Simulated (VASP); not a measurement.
Set up this calculation in VASP 6.6.1, as the native input.

```
Task                   : single point
Functional             : PBE
Dispersion             : D3(BJ)
Potentials or basis    : VASP PAW PBE potentials, release 64 (S, Sn_d)
Cutoff                 : 400 eV
k mesh                 : 9 × 9 × 1
Occupations            : gaussian, width 0.02 eV
Spin                   : no spin polarisation
Dipole correction      : yes
Further INCAR settings : ALGO = Normal; EDIFF = 1e-06; NBANDS = 20; NELMDL = -8
```

The structure of SnS2 lies in POSCAR:

```
SnS2
1.0
    3.4450000000      0.0000000000      0.0000000000
   -1.7225000000      2.9834575160      0.0000000000
    0.0000000000      0.0000000000     31.9155374534
S Sn
2 1
Direct
    0.0000000000      0.0000000000      0.4547229373
    0.6666666667      0.3333333333      0.5453057766
    0.3333333333      0.6666666667      0.5000146952
```

One way to write it, as run:

INCAR

```
PREC = Accurate
ENCUT = 400
EDIFF = 1E-6
ISMEAR = 0
SIGMA = 0.02
LREAL = F
LASPH = T
NELM = 120
ALGO = Normal
ISIF = 2
LWAVE = F
LCHARG = F
LDIPOL = T
IDIPOL = 3
DIPOL = 0.5 0.5 0.500
GGA = PE
IVDW = 12
NBANDS = 20
GGA_COMPAT = F
NELMDL = -8
```

KPOINTS

```
Automatic mesh
0
Gamma
  9 9 1
```

Potentials or basis: VASP PAW PBE potentials, release 64 (S, Sn_d).

The run is started by

```sh
$ cat potpaw_PBE.64/S/POTCAR potpaw_PBE.64/Sn_d/POTCAR > POTCAR
$ mpirun -np 1 vasp_std > vasp.out
```

It gave:

- Largest force: 1.641 eV/Å
- Band gap on the k mesh: 1.83 eV, indirect (least direct gap 2.21 eV)
- Dispersion energy per atom: -0.267 eV

Caveat: spin-orbit coupling is left out, which moves the levels of the heavy elements.

Wall time 95 s on 1 thread of AMD EPYC 9R45 (Zen 5), on a shared host, peak memory 0.29 GiB.
